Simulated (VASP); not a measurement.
Input of a VASP 6.6.1 run:

INCAR

```
PREC     = Accurate       # precision mode
ENCUT    = 520            # plane-wave cutoff, eV
EDIFF    = 1E-6           # SCF threshold, eV
ISMEAR   = 0              # smearing method
SIGMA    = 0.02           # smearing width, eV
LREAL    = False          # projectors in reciprocal space
LASPH    = True           # aspherical terms in the spheres
NELM     = 60             # most SCF steps
ALGO     = Normal         # electronic algorithm
ISIF     = 2              # what is computed and relaxed
LWAVE    = False          # write WAVECAR
LCHARG   = False          # write CHGCAR
GGA      = PS             # functional
NBANDS   = 32             # bands
```

Contents of KPOINTS:

```
Automatic mesh
0
Gamma
  6 6 6
```

The input POSCAR:

```
Bi2Se3
1.0
    2.0650260369      1.1922433383      9.5082435570
   -2.0650260369      1.1922433383      9.5082435570
    0.0000000000     -2.3844866765      9.5082435570
Bi Se
2 3
Direct
    0.4003602814      0.4003602814      0.4003602814
    0.5996397186      0.5996397186      0.5996397186
    0.0000000000      0.0000000000      0.0000000000
    0.2112538663      0.2112538663      0.2112538663
    0.7887461337      0.7887461337      0.7887461337
```

Potentials or basis: VASP PAW PBE potentials, release 64 (Bi_d, Se).

The run is started by

```console
$ cat potpaw_PBE.64/Bi_d/POTCAR potpaw_PBE.64/Se/POTCAR > POTCAR
$ mpirun -np 1 vasp_std > vasp.out
```

Question: Estimate the pressure.

Answer: 0.0 GPa.

Question: Estimate the band gap on the k mesh.

Answer: 0.11 eV.

Forces on the atoms (eV/Å):
```
Bi   0.000  0.000 -0.012
Bi   0.000  0.000  0.012
Se   0.000  0.000  0.000
Se   0.000  0.000 -0.018
Se   0.000  0.000  0.018
```

Caveat: the PAW data sets were made with another functional, which shifts forces and pressure a little; spin-orbit coupling is left out, which moves the levels of the heavy elements. A k mesh can miss the band edges.

Time and hardware: the PBEsol single point behind this (5 atoms in its input) took 24 min of wall time on one MPI rank of Intel Xeon 8259CL. The host was shared with other jobs, which can slow a run.
